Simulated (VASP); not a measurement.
Here is a VASP 6.6.1 calculation.

Contents of INCAR:

```
ALGO = Normal ; EDIFF = 1E-6
EDIFFG = -0.01 ; ENCUT = 600
GGA = PS ; IBRION = 2
ISIF = 3 ; ISMEAR = 0
LASPH = True ; LCHARG = False
LREAL = False ; LWAVE = False
NELM = 100 ; NSW = 100
PREC = Accurate ; SIGMA = 0.01
```

KPOINTS

```
k-points
0
Gamma
  10 10 10
```

Contents of POSCAR:

```
Si
1.0
   -3.3254442900      3.3254442900      1.9223856600
    3.3254442900     -3.3254442900      1.9223856600
    3.3254442900      3.3254442900     -1.9223856600
Si
4
Direct
    0.1788010600      0.1788010600      0.3576021200
    0.8211989400      0.8211989400      0.6423978800
    0.1788010600      0.8211989400      0.0000000000
    0.8211989400      0.1788010600      0.0000000000
```

Potentials or basis: VASP PAW PBE potentials, release 64 (Si).

Command:

```console
$ cat potpaw_PBE.64/Si/POTCAR > POTCAR
$ mpirun -np 1 vasp_std > vasp.out
```

Question: Estimate the band gap on the k mesh.

Answer: 0.23 eV (least direct gap 0.29 eV).

Question: What does it give for the space group after relaxing (to 0.1 Å)?

Answer: I4/mmm (No. 139).

Question: What does it give for the relaxed cell?

Answer: a = 5.076 Å, b = 5.076 Å, c = 5.076 Å, α = 98.22°, β = 98.22°, γ = 135.55°.

The path:
```tsv
step	energy change (eV)	largest force (eV/Å)	pressure (GPa)	volume (Å³)
1	0.0000	0.0108	-0.23	85.04
2	-0.0001	0.0013	0.15	84.66
3	-0.0002	0.0032	0.02	84.80
```

Caveat: the PAW data sets were made with another functional, which shifts forces and pressure a little. A k mesh can miss the band edges.

The PBEsol cell relaxation behind this (4 atoms in its input) needed 5.4 min on one MPI rank of Intel Xeon 8259CL. The host was shared with other jobs, which can slow a run.
